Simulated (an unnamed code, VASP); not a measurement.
# SiNi: VASP beside the unnamed code

```
CELL_PARAMETERS angstrom
4.50369 0.00000 0.00000
0.00000 4.50369 0.00000
0.00000 0.00000 4.50369
ATOMIC_POSITIONS crystal
Ni 0.14950 0.14950 0.14950
Ni 0.64950 0.35050 0.85050
Ni 0.85050 0.64950 0.35050
Ni 0.35050 0.85050 0.64950
Si 0.84683 0.84683 0.84683
Si 0.34683 0.65317 0.15317
Si 0.15317 0.34683 0.65317
Si 0.65317 0.15317 0.34683
```

Alike in both runs: functional PBEsol; k mesh 6 × 6 × 6; occupations fermi-dirac, width 0.05 eV; collinear spin; Hubbard terms Ni d U = 8.0 eV.

|  | VASP | unnamed code |
| --- | --- | --- |
| version | VASP 6.6.1 | unnamed code |
| potentials or method | VASP PAW PBE potentials, release 64 (Ni_sv_GW, Si) | unnamed-code PAW |
| plane-wave cutoff (eV) | 690 | 420 |
| valence electrons in the cell | 88 | 88 |
| task | single point | band structure |

The unnamed code gave:

* gap on the k mesh at the Fermi level (eV): none
* pressure (GPa): -5.7
* rms of the force components (eV/Å): 0.065
* net moment per atom (μB): 0.00

Q: What did VASP give for the same quantities?

A: gap on the k mesh at the Fermi level (eV): none; pressure (GPa): -8.8; rms of the force components (eV/Å): 0.063; net moment per atom (μB): 0.00.

VASP's potentials were made for PBE, not for PBEsol. The programs project onto different local orbitals, so the same U acts differently, and such runs can settle in different states. Atom by atom the forces differ by 0.031 eV/Å (rms over components). A gap of «none» marks a metal or a gap that the smearing closes.

Noted on the unnamed code's run: the magnetic or orbital state may not be the lowest.

Time and hardware:

|  | VASP | unnamed code |
| --- | --- | --- |
| wall time | not given | 51 s |
| run on | 1 core | 4 threads |
| processor | AMD EPYC 9R45 (Zen 5) | Arm Neoverse V2 |
| launch command | `mpirun -np 1 vasp_std > vasp.out` | `dft run input.yaml --threads 4 --pin off --max-ram 11264MiB --backend cpu --events-out ev --progress --plain --runs-dir out` |

Each time is that of a single run on a host shared with other jobs, which can slow it. A run may also have computed things that aren't shown. The unnamed code was a development build.
